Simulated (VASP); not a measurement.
# MnBr2 (P-3m1) in VASP: single point with LDA+U

Aim: the single point of MnBr2 with LDA+U.

Program: VASP 6.6.1. These are calculated values, not measurements. Logs are shortened: lines on timing, memory, paths and dates and some standing lists are left out, and cuts for length are marked.

### 1 The cell of the first run

Symmetry: P-3m1, No. 164, trigonal system. The conventional cell has a = 3.826 Å, b = 3.826 Å, c = 6.171 Å, α = 90.00°, β = 90.00°, γ = 120.00°. Mn (site symmetry -3m) has 6 Br at 2.67 Å within 3.5 Å. Within 3.5 Å of Br (site symmetry 3m) lie 3 Mn at 2.67 Å.

### 2 Single point, LDA+U, collinear spin, antiferromagnetic start

INCAR reads:

```
  PREC = Accurate
  ENCUT = 680
  EDIFF = 1E-6
  ISMEAR = 0
  SIGMA = 0.05
  LREAL = F
  LASPH = T
  NELM = 200
  ALGO = Normal
  ISIF = 2
  LWAVE = F
  LCHARG = F
  ISPIN = 2
  MAGMOM = 5 -5 0 0 0 0
  LORBIT = 11
  LMAXMIX = 4
  LDAU = T
  LDAUTYPE = 2
  LDAUL = 2 -1
  LDAUU = 4.9 0
  LDAUJ = 0 0
  LDAUPRINT = 1
  NBANDS = 42
  GGA_COMPAT = F
```

KPOINTS reads:

```
Automatic mesh
0
Gamma
  4 4 4
```

POSCAR reads:

```
MnBr2
1.0
    3.8258920574      0.0000000000      0.0000000000
   -1.9129460287      3.3133197139      6.1709537350
    0.0000000000      0.0000000000     12.3419074700
Mn Br
2 4
Direct
    1.0000000000      1.0000000000      0.0000000000
    1.0000000000      1.0000000000      0.5000000000
    0.3333333333      0.6666666667      0.7883799215
    0.6666666667      0.3333333333      0.2116200785
    0.3333333333      0.6666666667      0.2883799215
    0.6666666667      0.3333333333      0.7116200785
```

Potentials or basis: VASP PAW LDA potentials, release 64 (Mn_sv, Br).

On the command line:

```console
$ cat potpaw_LDA.64/Mn_sv/POTCAR potpaw_LDA.64/Br/POTCAR > POTCAR
$ mpirun -np 1 vasp_std > vasp.out
```

OUTCAR:

```text
PREC = Accurate
   ENCUT = 680
   EDIFF = 1E-6
   ISMEAR = 0
   LREAL = F
   LASPH = T
   NELM = 200
   ISIF = 2
   ISPIN = 2
   LORBIT = 11

 ion  position               nearest neighbor table
   1  0.000  0.000  0.000-   5 2.67   6 2.67   6 2.67   5 2.67   4 2.67   3 2.67
   2  0.000  0.000  0.500-   3 2.67   4 2.67   4 2.67   3 2.67   6 2.67   5 2.67
   3  0.333  0.667  0.788-   2 2.67   2 2.67   1 2.67
   4  0.667  0.333  0.212-   2 2.67   2 2.67   1 2.67
   5  0.333  0.667  0.288-   1 2.67   1 2.67   2 2.67
   6  0.667  0.333  0.712-   1 2.67   1 2.67   2 2.67

  LATTYP: Found a body centered orthorhombic cell.
 ALAT       =     3.8258920574
 B/A-ratio  =     1.7320508076
 C/A-ratio  =     3.2258901414

  Lattice vectors:

 A1 = (   1.9129460287,   3.3133197139,  -6.1709537350)
 A2 = (  -1.9129460287,  -3.3133197139,  -6.1709537350)
 A3 = (  -1.9129460287,   3.3133197139,   6.1709537350)

Analysis of symmetry for initial positions (statically):
=====================================================================
 Subroutine PRICEL returns following result:

  LATTYP: Found a hexagonal cell.
 ALAT       =     3.8258920574
 C/A-ratio  =     1.6129450707
[... 12 lines left out ...]
 Subroutine GETGRP returns: Found  4 space group operations
 (whereof  4 operations were pure point group operations)
 out of a pool of  8 trial point group operations.

The static configuration has the point symmetry C_2h.

Analysis of symmetry for dynamics (positions and initial velocities):
=====================================================================
 Subroutine PRICEL returns following result:

  LATTYP: Found a hexagonal cell.
 ALAT       =     3.8258920574
 C/A-ratio  =     1.6129450707
[... 12 lines left out ...]
 Subroutine GETGRP returns: Found  4 space group operations
 (whereof  4 operations were pure point group operations)
 out of a pool of  8 trial point group operations.

The dynamic configuration has the point symmetry C_2h.

Analysis of structural, dynamic, and magnetic symmetry:
=====================================================================
 Subroutine PRICEL returns following result:

  LATTYP: Found a hexagonal cell.
 ALAT       =     3.8258920574
 C/A-ratio  =     1.6129450707
[... 12 lines left out ...]
 Subroutine GETGRP returns: Found  4 space group operations
 (whereof  4 operations were pure point group operations)
 out of a pool of  8 trial point group operations.

The overall configuration has the point symmetry C_2h.

 Subroutine INISYM returns: Found  4 space group operations
 (whereof  4 operations are pure point group operations),
 and found     2 'primitive' translations

[... 207 lines left out ...]

 Free energy of the ion-electron system (eV)
  ---------------------------------------------------
  ext. energy  EPLUGINS =         0.00000000
  ---------------------------------------------------
  free energy    TOTEN  =       -28.55948774 eV

  energy without entropy =      -28.55948774  energy(sigma->0) =      -28.55948774

 E-fermi :   2.3608     XC(G=0):  -9.3593

 val. band max:        1.9948996253   @ k =   0.0000   0.0000   0.5000
 cond. band min:       5.3692464281   @ k =   0.0000   0.5000   0.0000
 fundamental gap:      3.3743468028
 Fermi energy:         2.3607762930

 spin component 1

 k-point     1 :       0.0000    0.0000    0.0000
  band No.  band energies     occupation
      1     -77.6766      1.00000
      2     -73.0460      1.00000
      3     -46.9038      1.00000
      4     -46.9031      1.00000
      5     -46.9005      1.00000
      6     -42.3918      1.00000
[... 1045 lines left out ...]
     40      10.2822      0.00000
     41      10.5540      0.00000
 Fermi energy:         2.3607762930

 spin component 2

 k-point     1 :       0.0000    0.0000    0.0000
  band No.  band energies     occupation
      1     -77.6766      1.00000
      2     -73.0460      1.00000
      3     -46.9038      1.00000
      4     -46.9031      1.00000
      5     -46.9005      1.00000
      6     -42.3918      1.00000
[... 1045 lines left out ...]
     40      10.2822      0.00000
     41      10.5541      0.00000
 [bands above 41 left out]

------------------------ aborting loop because EDIFF is reached ----------------------------------------

  FORCE on cell =-STRESS in cart. coord.  units (eV):
  Direction    XX          YY          ZZ          XY          YZ          ZX
  --------------------------------------------------------------------------------------
  -------------------------------------------------------------------------------------
  Total       -1.1414063     -1.2432929     -0.9162004      0.0000000      0.0580767      0.0000000
  in kB      -11.6888694    -12.7322660     -9.3825892      0.0000000      0.5947492      0.0000000
  external PRESSURE =     -11.2679082 kB  Pullay stress =       0.0000000 kB

 VOLUME and BASIS-vectors are now :
 -----------------------------------------------------------------------------
  energy-cutoff  :      680.00
  volume of cell :      156.45
      direct lattice vectors                 reciprocal lattice vectors
     3.825892057  0.000000000  0.000000000     0.261376951  0.150906053  0.000000000
    -1.912946029  3.313319714  6.170953735     0.000000000  0.301812106  0.000000000
     0.000000000  0.000000000 12.341907470     0.000000000 -0.150906053  0.081024753

 POSITION                                       TOTAL-FORCE (eV/Angst)
 -----------------------------------------------------------------------------------
      0.00000      0.00000      0.00000        -0.000000      0.000000      0.000000
      0.00000      0.00000      6.17095         0.000000      0.000000      0.000000
     -0.00000      2.20888     13.84408         0.000000      0.008643     -0.075603
      1.91295      1.10444      4.66878        -0.000000     -0.008643      0.075603
     -0.00000      2.20888      7.67313         0.000000      0.008643     -0.075603
      1.91295      1.10444     10.83973        -0.000000     -0.008643      0.075603
 -----------------------------------------------------------------------------------
    total drift:                                0.000000     -0.000000      0.000000

  FREE ENERGIE OF THE ION-ELECTRON SYSTEM (eV)
  ---------------------------------------------------
  free  energy   TOTEN  =       -28.5594877403 eV

  energy  without entropy=      -28.5594877403  energy(sigma->0) =      -28.55948774

 total charge

# of ion       s       p       d       tot
------------------------------------------
    1        2.125   6.006   4.726  12.856
    2        2.125   6.006   4.726  12.856
    3        1.613   3.252   0.018   4.883
    4        1.613   3.252   0.018   4.883
    5        1.613   3.252   0.018   4.883
    6        1.613   3.252   0.018   4.883
--------------------------------------------------
tot         10.700  25.020   9.523  45.242

 magnetization (x)

# of ion       s       p       d       tot
------------------------------------------
    1        0.018   0.013   4.430   4.460
    2       -0.018  -0.013  -4.430  -4.460
    3       -0.002  -0.017  -0.002  -0.020
    4       -0.002  -0.017  -0.002  -0.020
    5        0.002   0.017   0.002   0.020
    6        0.002   0.017   0.002   0.020
--------------------------------------------------
tot          0.000   0.000   0.000   0.000
```

Wall time 17 min (1 thread of Intel Xeon Platinum 8488C (Sapphire Rapids), shared host); peak memory 0.63 GiB.

Results:

* Free energy: -28.5595 eV
* Pressure: -1.1 GPa
* Largest force: 0.076 eV/Å
* Band gap on the k mesh: 3.37 eV
* Net moment: 0.00 μB per cell
* Site moments: Mn +4.46, -4.46; Br -0.02, +0.02 (each value once) μB
* Valence electrons inside the program's atomic spheres: Mn 12.86; Br 4.88

Forces in eV/Å, atoms in the order of the input:
```
Mn   0.000  0.000  0.000
Mn   0.000  0.000  0.000
Br   0.000  0.009 -0.076
Br   0.000 -0.009  0.076
Br   0.000  0.009 -0.076
Br   0.000 -0.009  0.076
```

Stress tensor (GPa, compression positive):
```
-1.17  0.00  0.00
 0.00 -1.27  0.06
 0.00  0.06 -0.94
```

Levels at points of the mesh, in eV from the valence-band top:
Spin up:
```
           k point  band 25  band 26  band 27  band 28  band 29  band 30  band 31  band 32  band 33  band 34
(0.00, 0.00, 0.00)    -0.72    -0.72    -0.51    -0.26    -0.18     3.42     3.48     4.22     4.26     4.72
(0.50, 0.00, 0.00)    -1.58    -1.55    -1.45    -0.49    -0.18     3.48     3.81     4.42     4.77     4.94
(0.00, 0.50, 0.00)    -1.32    -0.84    -0.84    -0.15    -0.07     3.37     3.88     4.22     4.83     4.86
(0.00, 0.00, 0.50)    -1.28    -1.27    -1.14    -0.24     0.00     3.39     4.22     4.24     4.72     4.85
(0.00, 0.50, 0.50)    -1.18    -1.14    -1.01    -0.79    -0.15     3.46     4.21     4.31     4.44     4.71
(0.50, 0.00, 0.50)    -1.96    -1.75    -1.36    -0.78    -0.21     3.92     4.01     4.40     4.74     5.01
```
Spin down:
| k point | band 26 | band 27 | band 28 | band 29 | band 30 | band 31 | band 32 | band 33 |
| --- | --- | --- | --- | --- | --- | --- | --- | --- |
| (0.00, 0.00, 0.00) | -0.72 | -0.51 | -0.26 | -0.18 | 3.42 | 3.48 | 4.22 | 4.26 |
| (0.50, 0.00, 0.00) | -1.55 | -1.45 | -0.49 | -0.18 | 3.48 | 3.81 | 4.42 | 4.77 |
| (0.00, 0.50, 0.00) | -0.84 | -0.84 | -0.15 | -0.07 | 3.37 | 3.88 | 4.22 | 4.83 |
| (0.00, 0.00, 0.50) | -1.27 | -1.14 | -0.24 | 0.00 | 3.39 | 4.22 | 4.24 | 4.72 |
| (0.00, 0.50, 0.50) | -1.14 | -1.01 | -0.79 | -0.15 | 3.46 | 4.21 | 4.31 | 4.44 |
| (0.50, 0.00, 0.50) | -1.75 | -1.36 | -0.78 | -0.21 | 3.92 | 4.01 | 4.40 | 4.74 |

Eigenvalues of the final occupation matrices:
| site | spin | trace | eigenvalues |
| --- | --- | --- | --- |
| site 1 d | 1 | 4.60 | 0.91 0.91 0.91 0.93 0.93 |
| site 1 d | 2 | 0.15 | 0.01 0.01 0.01 0.06 0.06 |
| site 2 d | 1 | 0.15 | 0.01 0.01 0.01 0.06 0.06 |
| site 2 d | 2 | 4.60 | 0.91 0.91 0.91 0.93 0.93 |

Caveat: the k points lie up to 0.43 Å⁻¹ apart. The state reached can hang on the start; a lower one may exist.
